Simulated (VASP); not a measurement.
# N (P4_2/mnm) in VASP: a series of runs, part 2 of 2

VASP 6.6.1. Earlier steps stand in the parts before.

## (4) Relaxation of cell and atoms, r2SCAN+rVV10

POSCAR reads:

```
N
1.0
    4.0840619700      0.0000000000      0.0000000000
    0.0000000000      4.0840619700      0.0000000000
    0.0000000000      0.0000000000      5.3459132500
N
4
Direct
    0.4042752000      0.5957248000      0.5000000000
    0.0957248000      0.0957248000      0.0000000000
    0.5957248000      0.4042752000      0.5000000000
    0.9042752000      0.9042752000      0.0000000000
```

INCAR.step1 reads:

```
SYSTEM = N
PREC = Accurate
ENCUT = 600
ISMEAR = -1
SIGMA = 0.05
LREAL = .False.
LASPH = .True.
NELM = 60
GGA = PE
ALGO = Normal
EDIFF = 1E-4
LWAVE = .True.
LCHARG = .False.
```

INCAR.step2 reads:

```
SYSTEM = N
PREC = Accurate
ENCUT = 600
EDIFF = 1E-6
ISMEAR = -1
SIGMA = 0.05
LREAL = .False.
LASPH = .True.
NELM = 60
ALGO = Normal
ISIF = 3
LWAVE = .False.
LCHARG = .False.
METAGGA = R2SCAN
LMIXTAU = .True.
LUSE_VDW = .True.
IVDW_NL = 2
BPARAM = 11.95
CPARAM = 0.0093
IBRION = 2
NSW = 60
EDIFFG = -0.01
ISTART = 1
```

KPOINTS reads:

```
Automatic mesh
0
Gamma
  7 7 5
  0 0 0
```

Potentials or basis: VASP PAW PBE potentials, release 64 (N).

On the command line:

```console
$ cat potpaw_PBE.64/N/POTCAR > POTCAR
$ cp INCAR.step1 INCAR
$ mpirun -np 1 vasp_std > vasp.out
$ cp INCAR.step2 INCAR
$ mpirun -np 1 vasp_std > vasp.out
```

OUTCAR:

```text
SYSTEM = N
   PREC = Accurate
   ENCUT = 600
   EDIFF = 1E-6
   ISMEAR = -1
   LREAL = .False.
   LASPH = .True.
   NELM = 60
   ISIF = 3
   METAGGA = R2SCAN
   IVDW_NL = 2
   BPARAM = 11.95
   IBRION = 2
   NSW = 60
   EDIFFG = -0.01
   ISTART = 1

 ion  position               nearest neighbor table
   1  0.404  0.596  0.500-   3 1.11
   2  0.096  0.096  0.000-   4 1.11
   3  0.596  0.404  0.500-   1 1.11
   4  0.904  0.904  0.000-   2 1.11

  LATTYP: Found a simple tetragonal cell.
 ALAT       =     4.0840619700
 C/A-ratio  =     1.3089696702

  Lattice vectors:

 A1 = (   4.0840619700,   0.0000000000,   0.0000000000)
 A2 = (   0.0000000000,   4.0840619700,   0.0000000000)
 A3 = (   0.0000000000,   0.0000000000,   5.3459132500)

Analysis of symmetry for initial positions (statically):
=====================================================================
 Subroutine PRICEL returns:
 Original cell was already a primitive cell.

 Routine SETGRP: Setting up the symmetry group for a
 simple tetragonal supercell.

 Subroutine GETGRP returns: Found 16 space group operations
 (whereof  8 operations were pure point group operations)
 out of a pool of 16 trial point group operations.

The static configuration has the point symmetry D_2h.
 The point group associated with its full space group is D_4h.

Analysis of symmetry for dynamics (positions and initial velocities):
=====================================================================
 Subroutine PRICEL returns:
 Original cell was already a primitive cell.

 Routine SETGRP: Setting up the symmetry group for a
 simple tetragonal supercell.

 Subroutine GETGRP returns: Found 16 space group operations
 (whereof  8 operations were pure point group operations)
 out of a pool of 16 trial point group operations.

The dynamic configuration has the point symmetry D_2h.
 The point group associated with its full space group is D_4h.

 Subroutine INISYM returns: Found 16 space group operations
 (whereof  8 operations are pure point group operations),
 and found     1 'primitive' translations

----------------------------------------------------------------------------------------

                                     Primitive cell

  volume of cell :      89.1675

  direct lattice vectors                    reciprocal lattice vectors
     4.084061970  0.000000000  0.000000000     0.244854267  0.000000000  0.000000000
     0.000000000  4.084061970  0.000000000     0.000000000  0.244854267  0.000000000
     0.000000000  0.000000000  5.345913250     0.000000000  0.000000000  0.187058778

  length of vectors
     4.084061970  4.084061970  5.345913250     0.244854267  0.244854267  0.187058778

  position of ions in fractional coordinates (direct lattice)
     0.404275200  0.595724800  0.500000000
     0.095724800  0.095724800  0.000000000
     0.595724800  0.404275200  0.500000000
     0.904275200  0.904275200  0.000000000

  ion indices of the primitive-cell ions
   primitive index   ion index
                 1           1
                 2           2
                 3           3
                 4           4

[... 76 lines left out ...]
   NFREE  =      1    steps in history (QN), initial steepest desc. (CG)
   ISIF   =      3    stress and relaxation
   ISYM   =      2    0-nonsym 1-usesym 2-fastsym
   POTIM  = 0.5000    time-step for ionic-motion
   TEBEG  =    0.0;   TEEND  =   0.0 temperature during run
   PSTRESS=    0.0 pullay stress
   NELECT =      20.0000    total number of electrons
   NUPDOWN=      -1.0000    fix difference up-down
   EMIN   =  10.00;   EMAX   =-10.00  energy-range for DOS
   EFERMI =   0.00;   METHOD = LEGACY
   ISMEAR =    -1;   SIGMA  =   0.05  broadening in eV -4-tet -1-fermi 0-gaus
   EFERMI_NEDOS =   21; number of points for ismear=-14 and -15
   IALGO  =     38    algorithm
   IMIX   =      4    mixing-type and parameters
     AMIX     =   0.40;   BMIX     =  1.00
     AMIX_MAG =   1.60;   BMIX_MAG =  1.00
  volume/ion in A,a.u.               =      22.29       150.43
  Fermi-wavevector in a.u.,A,eV,Ry     =   0.994678  1.879669 13.461399  0.989385
  Thomas-Fermi vector in A             =   2.126646
   LORBIT       =      0    0 simple, 1 ext, 2 COOP (PROOUT), +10 PAW based schemes
   METAGGA = R2SCAN    functional components
   LHFCALC =     F    Hartree Fock is set to
   AEXX    =    0.0000 exact exchange contribution
   IVDW_NL    =     2    kernel type
   BPARAM     =11.9500
   IVDW    =     0    specifies the selected vdW correction
   LEPSILON=     F    determine dielectric tensor
   LRPA    =     F    only Hartree local field effects (RPA)
 conjugate gradient relaxation of ions
 non-spin polarized calculation
  energy-cutoff  :      600.00
  volume of cell :       89.17
 maximum number of plane-waves:      2993
 NGX is ok and might be reduce to    36

--------------------------------------- Ionic step        1  -------------------------------------------

 number of electron      19.9999999 magnetization

 Free energy of the ion-electron system (eV)
  ---------------------------------------------------
  ext. energy  EPLUGINS =         0.00000000
  ---------------------------------------------------
  free energy    TOTEN  =       -35.77931998 eV

  energy without entropy =      -35.77931998  energy(sigma->0) =      -35.77931998

------------------------ aborting loop because EDIFF is reached ----------------------------------------

  FORCE on cell =-STRESS in cart. coord.  units (eV):
  Direction    XX          YY          ZZ          XY          YZ          ZX
  --------------------------------------------------------------------------------------
  -------------------------------------------------------------------------------------
  Total       -0.1000647     -0.1000647     -0.1997081     -0.0000000      0.0000000      0.0000000
  in kB       -1.7979812     -1.7979812     -3.5883914     -0.0000000      0.0000000      0.0000000
  external PRESSURE =      -2.3947846 kB  Pullay stress =       0.0000000 kB
[... 95 lines left out ...]
  FREE ENERGIE OF THE ION-ELECTRON SYSTEM (eV)
  ---------------------------------------------------
  free  energy   TOTEN  =       -35.7794832247 eV

  energy  without entropy=      -35.7794832246  energy(sigma->0) =      -35.77948322

[... ionic steps 4 to 8 ...]

--------------------------------------- Ionic step        9  -------------------------------------------

 number of electron      19.9999998 magnetization

------------------------ aborting loop because EDIFF is reached ----------------------------------------
[... 71 lines left out ...]
--------------------------------------- Ionic step       11  -------------------------------------------

 number of electron      20.0000001 magnetization

 Free energy of the ion-electron system (eV)
  ---------------------------------------------------
  ext. energy  EPLUGINS =         0.00000000
  ---------------------------------------------------
  free energy    TOTEN  =       -35.79568342 eV

  energy without entropy =      -35.79568342  energy(sigma->0) =      -35.79568342

 E-fermi :  -5.1385     XC(G=0):  -7.4266

 val. band max:       -6.3206462044   @ k =   0.4286   0.4286   0.4000
 cond. band min:       0.8683964774   @ k =   0.0000   0.0000   0.0000
 fundamental gap:      7.1890426818
 Fermi energy:        -5.1385416015

 k-point     1 :       0.0000    0.0000    0.0000
  band No.  band energies     occupation
      1     -25.7214      2.00000
      2     -25.6106      2.00000
      3     -10.0160      2.00000
      4     -10.0160      2.00000
      5      -8.4591      2.00000
      6      -7.6206      2.00000
      7      -7.6206      2.00000
      8      -7.6178      2.00000
      9      -7.4877      2.00000
     10      -6.5934      2.00000
     11       0.8684      0.00000
     12       2.0215      0.00000
     13       2.4876      0.00000
     14       2.4876      0.00000
[... 377 lines left out ...]
      1     -25.6487      2.00000
      2     -25.6410      2.00000
      3     -10.3894      2.00000
      4     -10.3879      2.00000
      5      -8.1121      2.00000
      6      -8.1062      2.00000
      7      -7.6728      2.00000
      8      -7.6288      2.00000
      9      -6.7083      2.00000
     10      -6.6566      2.00000
     11       1.7621      0.00000
     12       1.7926      0.00000
     13       2.5519      0.00000
     14       2.6049      0.00000

 [... further k-points ...]

------------------------ aborting loop because EDIFF is reached ----------------------------------------

  FORCE on cell =-STRESS in cart. coord.  units (eV):
  Direction    XX          YY          ZZ          XY          YZ          ZX
  --------------------------------------------------------------------------------------
  -------------------------------------------------------------------------------------
  Total        0.0125509      0.0125509      0.0291746     -0.0000000      0.0000000      0.0000000
  in kB        0.2605392      0.2605392      0.6056268     -0.0000000      0.0000000      0.0000000
  external PRESSURE =       0.3755684 kB  Pullay stress =       0.0000000 kB
[... 19 lines left out ...]
  FREE ENERGIE OF THE ION-ELECTRON SYSTEM (eV)
  ---------------------------------------------------
  free  energy   TOTEN  =       -35.7956834199 eV

  energy  without entropy=      -35.7956834198  energy(sigma->0) =      -35.79568342

 reached required accuracy - stopping structural energy minimisation
```

It took 18 min on 1 thread of Intel Xeon 6975P-C (Granite Rapids), shared host; peak memory 0.48 GiB.

Results:

```yaml
Free_energy: -35.7957 eV
Relaxed_volume: 19.30 Å³/atom
Relaxed_cell: a = 3.897 Å, b = 3.897 Å, c = 5.081 Å, α = 90.00°, β = 90.00°, γ = 90.00°
Space_group_after_relaxing_to_0.1_Å: P4_2/mnm (No. 136)
Energy_gained_by_relaxing: 4.1 meV/atom
Ionic_steps: 11
Pressure_after_relaxing: 0.0 GPa
Largest_force_after_relaxing: 0.009 eV/Å
Band_gap_on_the_k_mesh: 7.19 eV (least direct gap 7.46 eV)
```

Forces on the atoms (eV/Å):
```
N   -0.006  0.006  0.000
N    0.006  0.006  0.000
N    0.006 -0.006  0.000
N   -0.006 -0.006  0.000
```

Step by step:
| step | energy change (eV) | largest force (eV/Å) | pressure (GPa) | volume (Å³) |
| --- | --- | --- | --- | --- |
| 1 | 0.0000 | 0.1033 | -0.24 | 89.17 |
| 2 | 0.0089 | 1.2316 | -2.01 | 88.74 |
| 3 | -0.0002 | 0.0557 | -0.46 | 89.12 |
| 4 | -0.0013 | 0.0594 | -0.45 | 88.65 |
| 5 | -0.0044 | 0.0638 | -0.43 | 87.26 |
| 6 | -0.0097 | 0.0542 | -0.35 | 84.52 |
| 7 | -0.0160 | 0.0380 | -0.03 | 79.22 |
| 8 | -0.0163 | 0.0837 | 0.15 | 77.24 |
| 9 | 0.0197 | 2.2755 | -3.44 | 75.61 |
| 10 | -0.0164 | 0.0321 | 0.08 | 77.20 |
| 11 | -0.0164 | 0.0091 | 0.04 | 77.18 |

Final structure:
```
N
1.0
     3.89729    0.00000    0.00000
     0.00000    3.89729    0.00000
     0.00000    0.00000    5.08142
N
4
Direct
  0.39967 0.60033 0.50000
  0.10033 0.10033 0.00000
  0.60033 0.39967 0.50000
  0.89967 0.89967 0.00000
```

Caveat: the standard files for N, O and F lose accuracy on very short bonds; the PAW data sets were made with another functional, which shifts forces and pressure a little. A k mesh can miss the band edges.

## (5) Single point, r2SCAN-based global hybrid with 10 % exact exchange

POSCAR is that of step 4.

INCAR.step1 reads:

```
SYSTEM = N
ALGO = Normal ; EDIFF = 1E-5
ENCUT = 520 ; GGA = PE
ISIF = 2 ; ISMEAR = -1
LASPH = .TRUE. ; LREAL = .FALSE.
LWAVE = .TRUE. ; NBANDS = 18
NELM = 100 ; PREC = Accurate
SIGMA = 0.05
```

INCAR.step2 reads:

```
SYSTEM = N
AEXX = 0.1 ; ALGO = Normal
EDIFF = 1E-6 ; ENCUT = 520
ISIF = 2 ; ISMEAR = -1
ISTART = 1 ; LASPH = .TRUE.
LCHARG = .TRUE. ; LELF = .TRUE.
LHFCALC = .TRUE. ; LMIXTAU = .TRUE.
LREAL = .FALSE. ; LVHAR = .TRUE.
LWAVE = .FALSE. ; METAGGA = R2SCAN
NBANDS = 18 ; NELM = 100
PREC = Accurate ; PRECFOCK = Normal
SIGMA = 0.05
```

KPOINTS reads:

```
k-points
0
G
  4 4 3
  0 0 0
```

On the command line:

```console
$ cat potpaw_PBE.64/N/POTCAR > POTCAR
$ cp INCAR.step1 INCAR
$ mpirun -np 1 vasp_std > vasp.out
$ cp INCAR.step2 INCAR
$ mpirun -np 1 vasp_std > vasp.out
```

Run time: 4.1 min. Hardware: 1 thread of Intel Xeon 6975P-C (Granite Rapids), shared host; peak memory 0.2 GiB.

Results (log left out):

| Property | Result |
| --- | --- |
| Free energy | -40.2054 eV |
| Pressure | -0.8 GPa |
| Largest force | 0.406 eV/Å |
| Band gap on the k mesh | 8.70 eV (least direct gap 8.90 eV) |

Forces on the atoms (eV/Å):
```
N    0.287 -0.287  0.000
N   -0.287 -0.287  0.000
N   -0.287  0.287  0.000
N    0.287  0.287  0.000
```

Stress tensor (GPa, compression positive):
```
-1.03  0.00  0.00
 0.00 -1.03  0.00
 0.00  0.00 -0.22
```

Levels at points of the mesh, in eV from the valence-band top:
| k point | band 8 | band 9 | band 10 | band 11 | band 12 | band 13 |
| --- | --- | --- | --- | --- | --- | --- |
| (0.00, 0.00, 0.00) | -1.08 | -0.98 | -0.20 | 8.70 | 9.68 | 10.07 |
| (0.50, 0.00, 0.00) | -1.39 | -0.22 | -0.22 | 9.84 | 9.84 | 9.84 |
| (0.50, 0.50, 0.00) | -1.34 | -0.03 | -0.03 | 9.57 | 9.57 | 10.69 |

Caveat: the standard files for N, O and F lose accuracy on very short bonds; the PAW data sets were made with another functional, which shifts forces and pressure a little. A k mesh can miss the band edges.

## (6) Overview

```csv
task,level,potentials or basis,cell,k mesh,cutoff (eV),grid for exact exchange (PRECFOCK),share of exact exchange,screening parameter,gap on the mesh (eV),pressure (GPa),relaxed volume (Å³/atom),largest force (eV/Å)
single point,PBE-based screened hybrid with 25 % exact exchange,"VASP PAW PBE potentials, release 64 (N_h)",as given,4 × 4 × 3,1000,Normal,0.25,0.4 1/Å,8.62,-2.7,-,2.37
relaxation of cell and atoms,r2SCAN+D4,"VASP PAW PBE potentials, release 64 (N)",relaxed,7 × 7 × 5,600,-,-,-,7.38,0.0,20.55,0.01
relaxation of cell and atoms,r2SCAN+rVV10,"VASP PAW PBE potentials, release 64 (N)",relaxed,7 × 7 × 5,600,-,-,-,7.19,0.0,19.30,0.01
single point,r2SCAN-based global hybrid with 10 % exact exchange,"VASP PAW PBE potentials, release 64 (N)",as given,4 × 4 × 3,520,Normal,0.1,-,8.70,-0.8,-,0.41
```

Alike in all rows: no spin polarisation; smearing fermi-dirac 0.05 eV.

Caveats: the PAW data sets were made with another functional, which shifts forces and pressure a little; the standard files for N, O and F lose accuracy on very short bonds (at least some runs); this functional lacks dispersion, which holds the molecules together, so the pressure and a relaxed volume are unreliable (at least some runs).

Absolute energies hang on the potentials; compare differences alone.
